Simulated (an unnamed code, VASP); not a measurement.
## Bi3B2: VASP beside the unnamed code

```
B Bi
1.0
     1.89270    1.09275    8.95302
    -1.89270    1.09275    8.95302
     0.00000   -2.18550    8.95302
B Bi
2 3
Direct
  0.39651 0.39651 0.39651
  0.60349 0.60349 0.60349
  0.00000 0.00000 0.00000
  0.22744 0.22744 0.22744
  0.77256 0.77256 0.77256
```

Alike in both runs: functional PBE; k mesh 12 × 12 × 12; occupations gaussian, width 0.1 eV; no spin polarisation.

The unnamed code relaxed the structure, and its values are those at the end. VASP's run is a single point on that final structure, the one shown.

|  | VASP | unnamed code |
| --- | --- | --- |
| version | VASP 6.6.1 | unnamed code |
| potentials or method | VASP PAW PBE potentials, release 64 (B, Bi_d) | scalar-relativistic, plane waves, PAW |
| plane-wave cutoff (eV) | 500 | 420 |
| valence electrons in the cell | 51 | 51 |

|  | VASP | unnamed code | unnamed code less VASP |
| --- | --- | --- | --- |
| gap on the k mesh at the Fermi level (eV) | none | none | - |
| pressure (GPa) | 0.0 | 0.0 | +0.03 |

A gap of «none» marks a metal or a gap that the smearing closes.

Spin-orbit coupling is off throughout.

How long it took:

- unnamed code: 298 s of wall time on 1 thread of an Arm Neoverse V2, started by `dft run input.yaml --threads 1 --pin off --max-ram 2560MiB --backend cpu --events-out ev --progress --plain --runs-dir out`.

Each time is that of a single run on a shared host, so it is rough. The unnamed code's time covers its whole relaxation, of 7 steps. The unnamed code was a development build. These times show the scale of the cost.
